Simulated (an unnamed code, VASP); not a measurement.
**One calculation of MoSe2, two programs**

The input INCAR:

```
  PREC = Accurate
  ENCUT = 400
  EDIFF = 1E-6
  ISMEAR = 0
  SIGMA = 0.1
  LREAL = F
  LASPH = T
  NELM = 120
  ALGO = Normal
  ISIF = 2
  LWAVE = F
  LCHARG = F
  LDIPOL = T
  IDIPOL = 3
  DIPOL = 0.5 0.5 0.255
  GGA = PE
  IVDW = 12
  NBANDS = 20
  GGA_COMPAT = F
  NELMDL = -8
```

Contents of KPOINTS:

```
regular mesh
0
Gamma
  12 12 1
```

File POSCAR:

```
MoSe2
1.0
    3.2339993726      0.0000000000      0.0000000000
   -1.6169996863      2.8007256125      0.0000000000
    0.0000000000      0.0000000000     24.4440466297
Mo Se
1 2
Direct
    0.0000000000      0.0000000000      0.2551137196
    0.3333333333      0.6666666667      0.3261335341
    0.6666666667      0.3333333333      0.1840939051
```

Input for the unnamed code:

```yaml
crystal:
  lattice:
    - [3.2339993877, 0.0, 0.0]
    - [-1.6169996938, 2.8007256256, 0.0]
    - [0.0, 0.0, 24.444046643]
  atoms:
    - { symbol: Mo, position: [0.0, 0.0, 0.2551137196] }
    - { symbol: Se, position: [0.3333333333, 0.6666666667, 0.3261335342] }
    - { symbol: Se, position: [0.6666666667, 0.3333333333, 0.184093905] }
basis:
  ecutwfc: 420
kpoints:
  mp_grid: { grid: [12, 12, 1] }
hamiltonian:
  xc: pbe
  pseudopotentials: { kind: paw, paw: { folder: soft_1 } }
  dispersion: d3bj
scf:
  occupations: { method: gaussian, width: 0.1 }
output:
  forces: true
  eigenvalues: true
efield:
  axis: 3
  dipole_correction: true
  ramp_width: 0.04
```

Alike in both runs: task single point; functional PBE; dispersion D3(BJ); k mesh 12 × 12 × 1; occupations gaussian, width 0.1 eV; no spin polarisation.

|  | VASP | unnamed code |
| --- | --- | --- |
| version | VASP 6.6.1 | unnamed code |
| potentials or method | VASP PAW PBE potentials, release 64 (Mo_sv, Se) | scalar-relativistic, plane waves, PAW |
| plane-wave cutoff (eV) | 400 | 420 |
| valence electrons in the cell | 26 | 46 |

```tsv
	VASP	unnamed code	unnamed code less VASP
gap on the k mesh at the Fermi level (eV)	none	none	-
rms of the force components (eV/Å)	0.017	0.002	-0.0151
```

Atom by atom the forces differ by 0.018 eV/Å (rms over components). A gap of «none» marks a metal or a gap that the smearing closes. VASP's potentials hold 26 valence electrons a cell and the unnamed code's 46, so a difference there can come from the potentials and not from the codes.

How long it took:

- unnamed code: 1.9 s of wall time on 4 threads of an Intel Xeon 6975P-C (Granite Rapids), started by `dft run input.yaml --threads 4 --pin off --max-ram 12288MiB --backend cpu --events-out ev --progress --plain --runs-dir out`.

Each run was timed once on a shared host, so it is rough. A time includes anything else that the run computed. The unnamed code was a development build. These times show the scale of the cost.
